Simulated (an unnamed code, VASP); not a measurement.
SiC in VASP and in the unnamed code

Contents of POSCAR:

```
SiC
1.0
    3.1620000000      0.0000000000      0.0000000000
   -1.5810000000      2.7383723268      0.0000000000
    0.0000000000      0.0000000000     28.0000000000
C Si
1 1
Direct
    0.3333333333      0.6666666667      0.5178571429
    0.6666666667      0.3333333333      0.4821428571
```

The input INCAR.step1:

```
SYSTEM = SiC
  PREC = Accurate
  ENCUT = 580
  ISMEAR = 0
  SIGMA = 0.02
  LREAL = .False.
  LASPH = .True.
  NELM = 120
  LDIPOL = .True.
  IDIPOL = 3
  DIPOL = 0.5 0.5 0.500
  NBANDS = 11
  GGA = PE
  ALGO = Normal
  EDIFF = 1E-5
  LWAVE = .True.
  LCHARG = .False.
  GGA_COMPAT = .False.
  NELMDL = -8
```

The input INCAR.step2:

```
SYSTEM = SiC
  PREC = Accurate
  ENCUT = 580
  EDIFF = 1E-6
  ISMEAR = 0
  SIGMA = 0.02
  LREAL = .False.
  LASPH = .True.
  NELM = 120
  ALGO = Normal
  ISIF = 2
  LWAVE = .False.
  LCHARG = .False.
  LDIPOL = .True.
  IDIPOL = 3
  DIPOL = 0.5 0.5 0.500
  METAGGA = R2SCAN
  LMIXTAU = .True.
  NBANDS = 11
  ISTART = 1
  GGA_COMPAT = .False.
```

The input KPOINTS:

```
regular mesh
0
Gamma
  9 9 1
  0 0 0
```

Input for the unnamed code:

```yaml
crystal:
  lattice:
    - [3.162, 0.0, 0.0]
    - [-1.581, 2.7383723268, 0.0]
    - [0.0, 0.0, 28.0]
  atoms:
    - { symbol: C, position: [0.3333333333, 0.6666666667, 0.5178571429] }
    - { symbol: Si, position: [0.6666666667, 0.3333333333, 0.4821428571] }
  periodic: [true, true, false]
basis:
  ecutwfc: 500
kpoints:
  mp_grid: { grid: [9, 9, 1] }
hamiltonian:
  xc: r2scan
scf:
  occupations: { method: gaussian, width: 0.02 }
output:
  forces: true
  stress: true
  eigenvalues: true
```

Alike in both runs: task single point; functional r2SCAN; k mesh 9 × 9 × 1; occupations gaussian, width 0.02 eV; no spin polarisation.

|  | VASP | unnamed code |
| --- | --- | --- |
| version | VASP 6.6.1 | unnamed code |
| potentials or method | VASP PAW PBE potentials, release 64 (C, Si), cutoff 580 eV | scalar-relativistic, plane waves, PAW |
| valence electrons in the cell | 8 | 8 |

|  | VASP | unnamed code | unnamed code less VASP |
| --- | --- | --- | --- |
| gap on the k mesh at the Fermi level (eV) | none | none | - |
| rms of the force components (eV/Å) | 3.461 | 3.462 | +0.0014 |

VASP's potentials were made for PBE, not for r2SCAN. Atom by atom the forces differ by 0.001 eV/Å (rms over components). A gap of «none» marks a metal or a gap that the smearing closes. The functional is the same, so the differences come from potentials, cutoffs and numerics.

Time and hardware:

|  | VASP | unnamed code |
| --- | --- | --- |
| wall time | not given | 11 s |
| run on | 1 core | 1 thread |
| processor | Intel Xeon 6975P-C (Granite Rapids) | Arm Neoverse V1 |
| launch command | `mpirun -np 1 vasp_std > vasp.out` | `dft run input.yaml --threads 1 --pin off --max-ram 3072MiB --backend cpu --events-out ev --progress --plain --runs-dir out` |

Each run was timed once on a host shared with other jobs, which can slow it. A run may also have computed things that aren't shown. The unnamed code was a development build. These times show the scale of the cost.
